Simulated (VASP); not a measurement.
# Ge in VASP: single point with PBE

Aim: the single point of Ge with PBE.

Everything below comes from runs of VASP 6.6.1. Logs are shortened: lines on timing, memory, paths and dates and some standing lists are left out, and cuts for length are marked.

### 1 The cell of the first run

The typed cell holds 6 atoms: a = 5.481 Å, b = 4.132 Å, c = 5.901 Å, α = 90.00°, β = 90.00°, γ = 90.00°.

The cell was generated, and may not be a known phase.

### 2 Single point, PBE

The input, INCAR:

```
  PREC = Accurate
  ENCUT = 520
  EDIFF = 1E-7
  ISMEAR = 0
  SIGMA = 0.1
  LREAL = False
  LASPH = True
  NELM = 80
  ALGO = Normal
  ISIF = 2
  LWAVE = False
  LCHARG = True
  GGA = PE
  LELF = True
  LVHAR = True
  NBANDS = 51
```

The input, KPOINTS:

```
regular mesh
0
Gamma
  6 10 8
```

The input, POSCAR:

```
Ge
1.0
    5.4811776719      0.0000000000      0.0000000000
    0.0000000000      4.1321054673      0.0000000000
    0.0000000000      0.0000000000      5.9008974269
Ge
6
Direct
    0.4999757056      0.5000000000      0.2194354217
    0.5000242944      0.5000000000      0.7805645783
    0.9999757056      0.5000000000      0.7805645783
    0.0000242944      0.5000000000      0.2194354217
    0.0000000000      0.0000000000      0.5000000000
    0.5000000000      0.0000000000      0.5000000000
```

Potentials or basis: VASP PAW PBE potentials, release 64 (Ge_d).

Command:

```bash
$ cat potpaw_PBE.64/Ge_d/POTCAR > POTCAR
$ mpirun -np 1 vasp_std > vasp.out
```

OUTCAR:

```text
PREC = Accurate
   ENCUT = 520
   EDIFF = 1E-7
   ISMEAR = 0
   LREAL = False
   LASPH = True
   NELM = 80
   ISIF = 2
   GGA = PE

 ion  position               nearest neighbor table
   1  0.500  0.500  0.219-   2 2.59   6 2.65   6 2.65   4 2.74   4 2.74
   2  0.500  0.500  0.781-   1 2.59   6 2.65   6 2.65   3 2.74   3 2.74
   3  1.000  0.500  0.781-   4 2.59   5 2.65   5 2.65   2 2.74   2 2.74
   4  0.000  0.500  0.219-   3 2.59   5 2.65   5 2.65   1 2.74   1 2.74
   5  0.000  0.000  0.500-   3 2.65   4 2.65   3 2.65   4 2.65   6 2.74   6 2.74
   6  0.500  0.000  0.500-   1 2.65   2 2.65   1 2.65   2 2.65   5 2.74   5 2.74

  LATTYP: Found a simple orthorhombic cell.
 ALAT       =     4.1321054673
 B/A-ratio  =     1.3264854238
 C/A-ratio  =     1.4280607002

  Lattice vectors:

 A1 = (   0.0000000000,  -4.1321054673,   0.0000000000)
 A2 = (   5.4811776719,   0.0000000000,   0.0000000000)
 A3 = (   0.0000000000,   0.0000000000,   5.9008974269)

Analysis of symmetry for initial positions (statically):
=====================================================================
 Subroutine PRICEL returns:
 Original cell was already a primitive cell.

 Routine SETGRP: Setting up the symmetry group for a
 simple orthorhombic supercell.

 Subroutine GETGRP returns: Found  8 space group operations
 (whereof  4 operations were pure point group operations)
 out of a pool of  8 trial point group operations.

The static configuration has the point symmetry C_2h.
 The point group associated with its full space group is D_2h.

Analysis of symmetry for dynamics (positions and initial velocities):
=====================================================================
 Subroutine PRICEL returns:
 Original cell was already a primitive cell.

 Routine SETGRP: Setting up the symmetry group for a
 simple orthorhombic supercell.

 Subroutine GETGRP returns: Found  8 space group operations
 (whereof  4 operations were pure point group operations)
 out of a pool of  8 trial point group operations.

The dynamic configuration has the point symmetry C_2h.
 The point group associated with its full space group is D_2h.

 Subroutine INISYM returns: Found  8 space group operations
 (whereof  4 operations are pure point group operations),
 and found     1 'primitive' translations

----------------------------------------------------------------------------------------

[... 103 lines left out ...]
   NSW    =      0    number of steps for IOM
   IBRION =     -1    ionic relax: 0-MD 1-quasi-New 2-CG
   NFREE  =      0    steps in history (QN), initial steepest desc. (CG)
   ISIF   =      2    stress and relaxation
   ISYM   =      2    0-nonsym 1-usesym 2-fastsym
   POTIM  = 0.5000    time-step for ionic-motion
   TEBEG  =    0.0;   TEEND  =   0.0 temperature during run
   PSTRESS=    0.0 pullay stress
   NELECT =      84.0000    total number of electrons
   NUPDOWN=      -1.0000    fix difference up-down
   EMIN   =  10.00;   EMAX   =-10.00  energy-range for DOS
   EFERMI =   0.00;   METHOD = LEGACY
   ISMEAR =     0;   SIGMA  =   0.10  broadening in eV -4-tet -1-fermi 0-gaus
   EFERMI_NEDOS =   21; number of points for ismear=-14 and -15
   IALGO  =     38    algorithm
   IMIX   =      4    mixing-type and parameters
     AMIX     =   0.40;   BMIX     =  1.00
     AMIX_MAG =   1.60;   BMIX_MAG =  1.00
  volume/ion in A,a.u.               =      22.27       150.32
  Fermi-wavevector in a.u.,A,eV,Ry     =   1.402319  2.649999 26.755837  1.966499
  Thomas-Fermi vector in A             =   2.525093
   LORBIT       =      0    0 simple, 1 ext, 2 COOP (PROOUT), +10 PAW based schemes
   GGA     = PE    functional components
   LHFCALC =     F    Hartree Fock is set to
   AEXX    =    0.0000 exact exchange contribution
   IVDW    =     0    specifies the selected vdW correction
   LEPSILON=     F    determine dielectric tensor
   LRPA    =     F    only Hartree local field effects (RPA)
 non-spin polarized calculation
 Gauss-broadening in eV      SIGMA  =   0.10
  energy-cutoff  :      520.00
  volume of cell :      133.65
 maximum number of plane-waves:      3622
 NGX is ok and might be reduce to    42

 number of electron      84.0000121 magnetization

 Free energy of the ion-electron system (eV)
  ---------------------------------------------------
  ext. energy  EPLUGINS =         0.00000000
  ---------------------------------------------------
  free energy    TOTEN  =       -25.26471157 eV

  energy without entropy =      -25.24842236  energy(sigma->0) =      -25.25656697

 E-fermi :   4.8112     XC(G=0): -10.1740

 val. band max:        4.7983939520   @ k =   0.0000   0.0000   0.5000
 cond. band min:       4.8145381564   @ k =   0.3333   0.2000   0.5000
 fundamental gap:      0.0161442044
 Fermi energy:         4.8111846928

 k-point     1 :       0.0000    0.0000    0.0000
  band No.  band energies     occupation
      1     -19.8146      2.00000
      2     -19.7557      2.00000
      3     -19.7483      2.00000
      4     -19.7444      2.00000
      5     -19.7443      2.00000
      6     -19.7342      2.00000
[... 1285 lines left out ...]
     50      11.6279      0.00000
     51      12.2595      0.00000

 [... further k-points ...]

------------------------ aborting loop because EDIFF is reached ----------------------------------------

  FORCE on cell =-STRESS in cart. coord.  units (eV):
  Direction    XX          YY          ZZ          XY          YZ          ZX
  --------------------------------------------------------------------------------------
  -------------------------------------------------------------------------------------
  Total       -0.0001160      0.0020252     -0.0053466      0.0000000      0.0000000      0.0000000
  in kB       -0.0013900      0.0242776     -0.0640950      0.0000000      0.0000000      0.0000000
  external PRESSURE =      -0.0137358 kB  Pullay stress =       0.0000000 kB

 VOLUME and BASIS-vectors are now :
 -----------------------------------------------------------------------------
  energy-cutoff  :      520.00
  volume of cell :      133.65
      direct lattice vectors                 reciprocal lattice vectors
     5.481177672  0.000000000  0.000000000     0.182442544  0.000000000  0.000000000
     0.000000000  4.132105467  0.000000000     0.000000000  0.242007376  0.000000000
     0.000000000  0.000000000  5.900897427     0.000000000  0.000000000  0.169465749

 POSITION                                       TOTAL-FORCE (eV/Angst)
 -----------------------------------------------------------------------------------
      2.74046      2.06605      1.29487         0.000498     -0.000000     -0.001630
      2.74072      2.06605      4.60603        -0.000498     -0.000000      0.001630
      5.48104      2.06605      4.60603         0.000498     -0.000000      0.001630
      0.00013      2.06605      1.29487        -0.000498      0.000000     -0.001630
      0.00000      0.00000      2.95045        -0.000000     -0.000000      0.000000
      2.74059      0.00000      2.95045        -0.000000     -0.000000      0.000000
 -----------------------------------------------------------------------------------
    total drift:                                0.000000     -0.000000      0.000000

  FREE ENERGIE OF THE ION-ELECTRON SYSTEM (eV)
  ---------------------------------------------------
  free  energy   TOTEN  =       -25.2647115703 eV

  energy  without entropy=      -25.2484223629  energy(sigma->0) =      -25.25656697
```

It took 25 min on 1 thread of Intel Xeon 8259CL, shared host; peak memory 0.59 GiB.

Results:

* Free energy: -25.2647 eV
* Pressure: 0.0 GPa
* Band gap on the k mesh: zero (bands 42 and 43 overlap by 2.28 eV)

Levels at points of the mesh, in eV from the Fermi level:
```tsv
k point	band 40	band 41	band 42	band 43	band 44	band 45
(0.00, 0.00, 0.00)	-1.70	-1.19	-0.39	0.94	1.23	1.88
(0.50, 0.00, 0.00)	-0.66	-0.37	-0.37	1.94	1.94	2.01
(0.00, 0.50, 0.00)	-2.99	-2.27	-1.44	-1.13	-0.82	2.49
(0.50, 0.50, 0.00)	-2.62	-0.03	-0.03	0.95	0.95	2.00
(0.00, 0.00, 0.50)	-0.81	-0.65	-0.01	0.26	0.40	1.17
(0.50, 0.00, 0.50)	-1.41	0.08	0.08	0.44	0.44	1.11
(0.00, 0.50, 0.50)	-2.59	-1.63	-0.98	-0.64	1.85	2.08
(0.50, 0.50, 0.50)	0.02	0.26	0.26	1.74	1.74	1.76
```
